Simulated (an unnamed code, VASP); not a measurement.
## Zr: VASP beside the unnamed code

File INCAR:

```
  PREC = Accurate
  ENCUT = 520
  EDIFF = 1E-7
  ISMEAR = -1
  SIGMA = 0.1
  LREAL = False
  LASPH = True
  NELM = 100
  ALGO = Normal
  ISIF = 2
  LWAVE = False
  LCHARG = False
  GGA = CA
  NBANDS = 19
```

The input KPOINTS:

```
regular mesh
0
Gamma
  17 17 9
```

Contents of POSCAR:

```
Zr
1.0
    3.1439658570      0.0000000000      0.0000000000
   -1.5719829285      2.7227543008      0.0000000000
    0.0000000000      0.0000000000      5.0894642375
Zr
2
Direct
    0.3333333333      0.6666666667      0.2500000000
    0.6666666667      0.3333333333      0.7500000000
```

Input for the unnamed code:

```yaml
crystal:
  lattice:
    - [3.143965857, 0.0, 0.0]
    - [-1.5719829285, 2.7227543008, 0.0]
    - [0.0, 0.0, 5.0894642375]
  atoms:
    - { symbol: Zr, position: [0.3333333333, 0.6666666667, 0.25] }
    - { symbol: Zr, position: [0.6666666667, 0.3333333333, 0.75] }
hamiltonian:
  xc: lda
  pseudopotentials:
    kind: paw
    paw:
      Zr: "pseudopotentials/Zr.paw"
basis:
  ecutwfc: 420
  fft_grid_basis: typed
kpoints:
  mp_grid: { grid: [17, 17, 9], shift: [0, 0, 0] }
magnetization:
  spin_polarized: false
scf:
  occupations: { method: fermi_dirac, width: 0.1 }
  lower_state_search: "off"
output:
  stress: true
  write_density: true
  write_potential: true
  elf: true
  volumetric_format: npy
```

Alike in both runs: task single point; functional LDA; k mesh 17 × 17 × 9; occupations fermi-dirac, width 0.1 eV; no spin polarisation.

|  | VASP | unnamed code |
| --- | --- | --- |
| version | VASP 6.6.1 | unnamed code |
| potentials or method | VASP PAW LDA potentials, release 64 (Zr_sv), cutoff 520 eV | plane waves (420 eV) with PAW, scalar-relativistic |
| valence electrons in the cell | 24 | 24 |

The unnamed code gave:

* pressure (GPa): 0.1
* traceless stress, the component that is largest in VASP (GPa): 0.06

**Question.** Which values does VASP return?

**Answer.** Pressure (GPa): 0.1; traceless stress, the component that is largest in VASP (GPa): 0.09.

LDA's correlation is that of Perdew and Zunger in VASP and of Perdew and Wang (1992) in the unnamed code.

How long it took:

- unnamed code: 3.4 s of wall time on 2 threads of an Arm Neoverse V2, started by `dft run input.yaml --threads 2 --pin off --max-ram 5120MiB --backend cpu --events-out ev --progress --plain --runs-dir out`.

Each run was timed once on a host shared with other jobs, which can slow it. A run may also have computed things that aren't shown. The unnamed code was a development build.
